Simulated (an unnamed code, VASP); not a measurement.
## Two plane-wave programs on CaO

INCAR

```
ALGO     = Normal         # electronic algorithm
EDIFF    = 1E-6           # SCF threshold, eV
ENCUT    = 520            # plane-wave cutoff, eV
GGA      = PE             # functional
ISIF     = 2              # what is computed and relaxed
ISMEAR   = -1             # smearing method
LASPH    = T              # aspherical terms in the spheres
LCHARG   = T              # write CHGCAR
LELF     = T              # ELF
LREAL    = F              # projectors in reciprocal space
LVHAR    = T            
LWAVE    = F              # write WAVECAR
NBANDS   = 15             # bands
NELM     = 80             # most SCF steps
PREC     = Accurate       # precision mode
SIGMA    = 0.02           # smearing width, eV
```

Contents of KPOINTS:

```
k-points
0
Gamma
  8 8 8
```

The input POSCAR:

```
CaO
1.0
    2.9032089683      0.0239514740      0.0000000000
    0.0239514740      2.9032089683      0.0000000000
    0.0000000000      0.0000000000      2.9032089683
Ca O
1 1
Direct
    0.0000000000      0.0000000000      0.0000000000
    0.5000000000      0.5000000000      0.5000000000
```

Input for the unnamed code:

```yaml
crystal:
  lattice:
    - [2.9032089683, 0.023951474, 0.0]
    - [0.023951474, 2.9032089683, 0.0]
    - [0.0, 0.0, 2.9032089683]
  atoms:
    - { symbol: Ca, position: [0.0, 0.0, 0.0] }
    - { symbol: O, position: [0.5, 0.5, 0.5] }
kpoints:
  mp_grid: { grid: [8, 8, 8] }
  band_path:
    path:
      - [0.0, 0.0, 0.0]
      - [0.0, 0.5, 0.0]
      - [0.5, 0.5, 0.0]
      - [0.5, 0.5, 0.5]
      - [0.0, 0.5, 0.5]
    npoints: 1
hamiltonian:
  xc: pbe
scf:
  occupations: { method: fermi_dirac, width: 0.02 }
  n_extra_bands: 4
output:
  forces: true
  stress: true
  eigenvalues: true
  write_density: true
  write_potential: true
  elf: true
  volumetric_format: npy
```

Change from the starting cell: shear_xy strain +1.7%.

Alike in both runs: task single point; functional PBE; k mesh 8 × 8 × 8; occupations fermi-dirac, width 0.02 eV; no spin polarisation.

```csv
,VASP,unnamed code
version,VASP 6.6.1,unnamed code
potentials or method,"VASP PAW PBE potentials, release 64 (Ca_sv, O)","plane waves, PAW"
plane-wave cutoff (eV),520,420
valence electrons in the cell,16,16
```

VASP gave:

| Item | Value |
| --- | --- |
| gap on the k mesh at the Fermi level (eV) | 2.76 |
| pressure (GPa) | 4.3 |
| traceless stress, the component that is largest in VASP (GPa) | 0.10 |

**Question.** What did the unnamed code give for the same quantities?

**Answer.** gap on the k mesh at the Fermi level (eV): 2.77; pressure (GPa): 3.7; traceless stress, the component that is largest in VASP (GPa): 0.13.

With one functional, cell and mesh, what is left measures potentials, basis and numerics.

Cost of the runs:

- unnamed code: 5.2 s of wall time on 4 threads (processor not recorded), started by `dft run input.yaml --threads 4 --pin off --max-ram 3686MiB --backend cpu --events-out ev --progress --plain --runs-dir out`.

Each time is that of a single run on a host shared with other jobs, which can slow it. A time includes anything else that the run computed. The unnamed code was a development build.
